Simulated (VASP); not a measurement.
# K3AlO2 (P-6m2) in VASP: relaxation of cell and atoms with PBE

Aim: the relaxation of cell and atoms of K3AlO2 with PBE.

Program: VASP 6.6.1. These are calculated values, not measurements. Logs are shortened: lines on timing, memory, paths and dates and some standing lists are left out, and cuts for length are marked.

## 1. The cell of the first run

It takes space group P-6m2 (No. 187, hexagonal). Conventional cell: a = 4.684 Å, b = 4.684 Å, c = 6.760 Å, α = 90.00°, β = 90.00°, γ = 120.00°. Within 3.6 Å of K (site symmetry -6m2) lie 3 K at 2.70 Å and 6 O at 3.18 Å and 2 Al at 3.38 Å. Within 3.6 Å of K (site symmetry -6m2) lie 3 Al at 2.70 Å and 6 O at 3.20 Å and 2 K at 3.38 Å. K (site symmetry -6m2) has 5 K at 2.70 to 3.38 Å and 6 O at 3.18 Å within 3.6 Å. Al (site symmetry -6m2) has 5 K at 2.70 to 3.38 Å and 6 O at 3.20 Å within 3.6 Å. O (site symmetry 3m) has 9 K at 3.18 to 3.20 Å and 3 Al at 3.20 Å and 2 O at 3.35 to 3.41 Å within 4.2 Å.

The cell was generated, and may not be a known phase.

## 2. Relaxation of cell and atoms, PBE

The input, INCAR:

```
SYSTEM = K3AlO2
  PREC = Accurate
  ENCUT = 600
  EDIFF = 1E-6
  ISMEAR = 0
  SIGMA = 0.02
  LREAL = .FALSE.
  LASPH = .TRUE.
  NELM = 60
  ALGO = Normal
  ISIF = 3
  LWAVE = .FALSE.
  LCHARG = .FALSE.
  GGA = PE
  IBRION = 2
  NSW = 100
  EDIFFG = -0.01
```

The input, KPOINTS:

```
Automatic mesh
0
G
  12 12 6
  0 0 0
```

The input, POSCAR:

```
K3AlO2
1.0
    4.6836044004      0.0000000000      0.0000000000
   -2.3418022002      4.0561203920      0.0000000000
    0.0000000000      0.0000000000      6.7599424602
K Al O
3 1 2
Direct
    0.0000000000      0.0000000000      0.5000000000
    0.3333333333      0.6666666667      0.0000000000
    0.3333333333      0.6666666667      0.5000000000
    0.0000000000      0.0000000000      0.0000000000
    0.6666666667      0.3333333333      0.2520375817
    0.6666666667      0.3333333333      0.7479624183
```

Potentials or basis: VASP PAW PBE potentials, release 64 (K_sv, Al, O).

Command:

```
$ cat potpaw_PBE.64/K_sv/POTCAR potpaw_PBE.64/Al/POTCAR potpaw_PBE.64/O/POTCAR > POTCAR
$ mpirun -np 1 vasp_std > vasp.out
```

OUTCAR:

```text
SYSTEM = K3AlO2
   PREC = Accurate
   ENCUT = 600
   EDIFF = 1E-6
   ISMEAR = 0
   LREAL = .FALSE.
   LASPH = .TRUE.
   NELM = 60
   ISIF = 3
   GGA = PE
   IBRION = 2
   NSW = 100
   EDIFFG = -0.01

 ion  position               nearest neighbor table
   1  0.000  0.000  0.500-   3 2.70   3 2.70   3 2.70   4 3.38   4 3.38
   2  0.333  0.667  0.000-   4 2.70   4 2.70   4 2.70   3 3.38   3 3.38
   3  0.333  0.667  0.500-   1 2.70   1 2.70   1 2.70   2 3.38   2 3.38
   4  0.000  0.000  0.000-   2 2.70   2 2.70   2 2.70   1 3.38   1 3.38
   5  0.667  0.333  0.252-
   6  0.667  0.333  0.748-

  LATTYP: Found a hexagonal cell.
 ALAT       =     4.6836044004
 C/A-ratio  =     1.4433205460

  Lattice vectors:

 A1 = (   4.6836044004,   0.0000000000,   0.0000000000)
 A2 = (  -2.3418022002,   4.0561203920,   0.0000000000)
 A3 = (   0.0000000000,   0.0000000000,   6.7599424602)

Analysis of symmetry for initial positions (statically):
=====================================================================
 Subroutine PRICEL returns:
 Original cell was already a primitive cell.

 Routine SETGRP: Setting up the symmetry group for a
 hexagonal supercell.

 Subroutine GETGRP returns: Found 12 space group operations
 (whereof 12 operations were pure point group operations)
 out of a pool of 24 trial point group operations.

The static configuration has the point symmetry D_3h.

Analysis of symmetry for dynamics (positions and initial velocities):
=====================================================================
 Subroutine PRICEL returns:
 Original cell was already a primitive cell.

 Routine SETGRP: Setting up the symmetry group for a
 hexagonal supercell.

 Subroutine GETGRP returns: Found 12 space group operations
 (whereof 12 operations were pure point group operations)
 out of a pool of 24 trial point group operations.

The dynamic configuration has the point symmetry D_3h.

 Subroutine INISYM returns: Found 12 space group operations
 (whereof 12 operations are pure point group operations),
 and found     1 'primitive' translations

----------------------------------------------------------------------------------------

                                     Primitive cell

  volume of cell :     128.4204

  direct lattice vectors                    reciprocal lattice vectors
     4.683604400  0.000000000  0.000000000     0.213510774  0.123270503  0.000000000
    -2.341802200  4.056120392  0.000000000     0.000000000  0.246541006  0.000000000
     0.000000000  0.000000000  6.759942460     0.000000000  0.000000000  0.147930253

  length of vectors
     4.683604400  4.683604400  6.759942460     0.246541006  0.246541006  0.147930253

  position of ions in fractional coordinates (direct lattice)
     0.000000000  0.000000000  0.500000000
     0.333333333  0.666666667  0.000000000
     0.333333333  0.666666667  0.500000000
     0.000000000  0.000000000  0.000000000
     0.666666667  0.333333333  0.252037582
     0.666666667  0.333333333  0.747962418

  ion indices of the primitive-cell ions
   primitive index   ion index
                 1           1
                 2           2
                 3           3
                 4           4
                 5           5
                 6           6

----------------------------------------------------------------------------------------

 KPOINTS: Automatic mesh

Automatic generation of k-mesh.
 Grid dimensions read from file:
 generate k-points for:   12   12    6

 Generating k-lattice:

  Cartesian coordinates                     Fractional coordinates (reciprocal lattice)
     0.017792564  0.010272542  0.000000000     0.083333333  0.000000000  0.000000000
     0.000000000  0.020545084  0.000000000     0.000000000  0.083333333  0.000000000
     0.000000000  0.000000000  0.024655042     0.000000000  0.000000000  0.166666667

  Length of vectors
     0.020545084  0.020545084  0.024655042

  Shift w.r.t. Gamma in fractional coordinates (k-lattice)
     0.000000000  0.000000000  0.000000000

 Subroutine IBZKPT returns following result:
 ===========================================

 Found     76 irreducible k-points:

 Following reciprocal coordinates:
            Coordinates               Weight
  0.000000  0.000000  0.000000      1.000000
  0.083333  0.000000  0.000000      6.000000
  0.166667  0.000000  0.000000      6.000000
  0.250000  0.000000  0.000000      6.000000
  0.333333  0.000000  0.000000      6.000000
  0.416667  0.000000  0.000000      6.000000
[... 16 lines left out ...]
  0.250000  0.000000  0.166667     12.000000
  0.333333  0.000000  0.166667     12.000000
 [... further k-points ...]
   k-points           NKPTS =     76   k-points in BZ     NKDIM =     76   number of bands    NBANDS=     25
   number of dos      NEDOS =    301   number of ions     NIONS =      6
   total plane-waves  NPLWV =  86400
   dimension x,y,z NGX =    40 NGY =   40 NGZ =   54
   dimension x,y,z NGXF=    80 NGYF=   80 NGZF=  108
   ions per type =               3   1   2
   NGX,Y,Z   is equivalent  to a cutoff of  14.20, 14.20, 13.28 a.u.
   NGXF,Y,Z  is equivalent  to a cutoff of  28.40, 28.40, 26.56 a.u.
 SYSTEM =  K3AlO2
   PREC   = accura    normal or accurate (medium, high low for compatibility)
   ISTART =      0    job   : 0-new  1-cont  2-samecut
   ICHARG =      2    charge: 1-file 2-atom 10-const
   ISPIN  =      1    spin polarized calculation?
   LNONCOLLINEAR =      F non collinear calculations
   LSORBIT =      F    spin-orbit coupling
   LASPH  =      T    aspherical Exc in radial PAW
   ENCUT  =  600.0 eV  44.10 Ry    6.64 a.u.   9.35  9.35 13.50*2*pi/ulx,y,z
   NELM   =     60;   NELMIN=  2; NELMDL= -5     # of ELM steps
   EDIFF  = 0.1E-05   stopping-criterion for ELM
   LREAL  =      F    real-space projection
   EDIFFG = -.1E-01   stopping-criterion for IOM
   NSW    =    100    number of steps for IOM
   IBRION =      2    ionic relax: 0-MD 1-quasi-New 2-CG
   NFREE  =      1    steps in history (QN), initial steepest desc. (CG)
   ISIF   =      3    stress and relaxation
   ISYM   =      2    0-nonsym 1-usesym 2-fastsym
   POTIM  = 0.5000    time-step for ionic-motion
   TEBEG  =    0.0;   TEEND  =   0.0 temperature during run
   PSTRESS=    0.0 pullay stress
   NELECT =      42.0000    total number of electrons
   NUPDOWN=      -1.0000    fix difference up-down
   EMIN   =  10.00;   EMAX   =-10.00  energy-range for DOS
   EFERMI =   0.00;   METHOD = LEGACY
   ISMEAR =     0;   SIGMA  =   0.02  broadening in eV -4-tet -1-fermi 0-gaus
   EFERMI_NEDOS =   21; number of points for ismear=-14 and -15
   IALGO  =     38    algorithm
   IMIX   =      4    mixing-type and parameters
     AMIX     =   0.40;   BMIX     =  1.00
     AMIX_MAG =   1.60;   BMIX_MAG =  1.00
  volume/ion in A,a.u.               =      21.40       144.44
  Fermi-wavevector in a.u.,A,eV,Ry     =   1.127924  2.131468 17.309509  1.272213
  Thomas-Fermi vector in A             =   2.264612
   LORBIT       =      0    0 simple, 1 ext, 2 COOP (PROOUT), +10 PAW based schemes
   GGA     = PE    functional components
   LHFCALC =     F    Hartree Fock is set to
   AEXX    =    0.0000 exact exchange contribution
   IVDW    =     0    specifies the selected vdW correction
   LEPSILON=     F    determine dielectric tensor
   LRPA    =     F    only Hartree local field effects (RPA)
 conjugate gradient relaxation of ions
 non-spin polarized calculation
 Gauss-broadening in eV      SIGMA  =   0.02
  energy-cutoff  :      600.00
  volume of cell :      128.42
 maximum number of plane-waves:      4324
 NGX is ok and might be reduce to    40

--------------------------------------- Ionic step        1  -------------------------------------------

 number of electron      41.9999996 magnetization

 Free energy of the ion-electron system (eV)
  ---------------------------------------------------
  ext. energy  EPLUGINS =         0.00000000
  ---------------------------------------------------
  free energy    TOTEN  =       -16.60203084 eV

  energy without entropy =      -16.60203084  energy(sigma->0) =      -16.60203084

------------------------ aborting loop because EDIFF is reached ----------------------------------------

  FORCE on cell =-STRESS in cart. coord.  units (eV):
  Direction    XX          YY          ZZ          XY          YZ          ZX
  --------------------------------------------------------------------------------------
  -------------------------------------------------------------------------------------
  Total        0.2423771      0.2423771     -0.2052342     -0.0000000      0.0000000      0.0000000
  in kB        3.0239045      3.0239045     -2.5605086     -0.0000000      0.0000000      0.0000000
  external PRESSURE =       1.1624334 kB  Pullay stress =       0.0000000 kB
[... 145 lines left out ...]
  energy  without entropy=      -16.6029673795  energy(sigma->0) =      -16.60296738

--------------------------------------- Ionic step        5  -------------------------------------------

 number of electron      41.9999997 magnetization

 Free energy of the ion-electron system (eV)
  ---------------------------------------------------
  ext. energy  EPLUGINS =         0.00000000
  ---------------------------------------------------
  free energy    TOTEN  =       -16.60302407 eV

  energy without entropy =      -16.60302407  energy(sigma->0) =      -16.60302407

 E-fermi :   1.8024     XC(G=0):  -8.7279

 val. band max:        1.6873180607   @ k =   0.2500   0.1667   0.0000
 cond. band min:       1.9597070862   @ k =   0.0000   0.0000   0.5000
 fundamental gap:      0.2723890255
 Fermi energy:         1.8024102680

 k-point     1 :       0.0000    0.0000    0.0000
  band No.  band energies     occupation
      1     -30.2575      2.00000
      2     -29.4042      2.00000
      3     -29.1643      2.00000
      4     -14.2631      2.00000
      5     -14.2631      2.00000
      6     -13.9807      2.00000
[... 661 lines left out ...]
     24       4.3571      0.00000
     25       5.6560      0.00000

 [... further k-points ...]
[... 5 lines left out ...]
  --------------------------------------------------------------------------------------
  -------------------------------------------------------------------------------------
  Total       -0.0077234     -0.0077234     -0.0025635      0.0000000     -0.0000000      0.0000000
  in kB       -0.0960049     -0.0960049     -0.0318649      0.0000000     -0.0000000      0.0000000
  external PRESSURE =      -0.0746249 kB  Pullay stress =       0.0000000 kB
[... 21 lines left out ...]
  FREE ENERGIE OF THE ION-ELECTRON SYSTEM (eV)
  ---------------------------------------------------
  free  energy   TOTEN  =       -16.6030240723 eV

  energy  without entropy=      -16.6030240723  energy(sigma->0) =      -16.60302407

 reached required accuracy - stopping structural energy minimisation
```

Wall time 8.2 min (1 thread of Intel Xeon 6975P-C (Granite Rapids), shared host); peak memory 0.49 GiB.

What came out:

```
Free energy                           : -16.6030 eV
Relaxed volume                        : 21.48 Å³/atom
Relaxed cell                          : a = 4.697 Å, b = 4.697 Å, c = 6.747 Å, α = 90.00°, β = 90.00°, γ = 120.00°
Space group after relaxing (to 0.1 Å) : P-6m2 (No. 187)
Energy gained by relaxing             : 0.2 meV/atom
Ionic steps                           : 5
Pressure after relaxing               : 0.0 GPa
Largest force after relaxing          : 0.005 eV/Å
Band gap on the k mesh                : 0.27 eV (least direct gap 0.45 eV)
```

Forces on the atoms (eV/Å):
```
K    0.000  0.000  0.000
K    0.000  0.000  0.000
K    0.000  0.000  0.000
Al   0.000  0.000  0.000
O    0.000  0.000  0.005
O    0.000  0.000 -0.005
```

Step by step:
| step | energy change (eV) | largest force (eV/Å) | pressure (GPa) | volume (Å³) |
| --- | --- | --- | --- | --- |
| 1 | 0.0000 | 0.0218 | 0.12 | 128.42 |
| 2 | -0.0008 | 0.0189 | 0.04 | 128.71 |
| 3 | -0.0009 | 0.0179 | 0.00 | 128.81 |
| 4 | -0.0009 | 0.0146 | 0.00 | 128.83 |
| 5 | -0.0010 | 0.0050 | -0.01 | 128.89 |

Final structure:
```cif
data_structure
_symmetry_space_group_name_H-M 'P 1'
_symmetry_Int_Tables_number 1
_cell_length_a 4.6966
_cell_length_b 4.6966
_cell_length_c 6.7472
_cell_angle_alpha 90.000
_cell_angle_beta 90.000
_cell_angle_gamma 120.000
_cell_volume 128.89
loop_
_atom_site_label
_atom_site_type_symbol
_atom_site_fract_x
_atom_site_fract_y
_atom_site_fract_z
_atom_site_occupancy
K1 K 0.00000 0.00000 0.50000 1
K2 K 0.33333 0.66667 0.00000 1
K3 K 0.33333 0.66667 0.50000 1
Al1 Al 0.00000 0.00000 0.00000 1
O1 O 0.66667 0.33333 0.25282 1
O2 O 0.66667 0.33333 0.74718 1
```

A k mesh can miss the band edges.
